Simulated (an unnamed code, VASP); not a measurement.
**Cs: VASP beside the unnamed code**

```
Cs
1.0
     5.04110    0.00000    0.00000
     0.00000    5.04110    0.00000
     0.00000    0.00000    5.05321
Cs
1
Direct
  0.50000 0.50000 0.00000
```

Alike in both runs: functional PBE; k mesh 12 × 12 × 12; occupations gaussian, width 0.1 eV; no spin polarisation.

The unnamed code relaxed the structure, and its values are those at the end. VASP's run is a single point on that final structure, the one shown.

```csv
,VASP,unnamed code
version,VASP 6.6.1,unnamed code
potentials or method,"VASP PAW PBE potentials, release 64 (Cs_sv)","scalar-relativistic, plane waves, PAW"
plane-wave cutoff (eV),520,420
valence electrons in the cell,9,9
```

|  | VASP | unnamed code | unnamed code less VASP |
| --- | --- | --- | --- |
| gap on the k mesh at the Fermi level (eV) | none | none | - |
| pressure (GPa) | 0.0 | 0.0 | +0.01 |

A gap of «none» marks a metal or a gap that the smearing closes. With one functional, cell and mesh, what is left measures potentials, basis and numerics.

Spin-orbit coupling is off throughout.

Time and hardware:

- unnamed code: 33 s of wall time on 1 thread of an Intel Xeon Platinum 8259CL (Skylake/Cascade Lake), started by `dft run input.yaml --threads 1 --pin off --max-ram 2560MiB --backend cpu --events-out ev --progress --plain --runs-dir out`.

Each run was timed once on a shared host, so it is rough. The unnamed code's time covers its whole relaxation, of 2 steps. The unnamed code was a development build. These times show the scale of the cost.
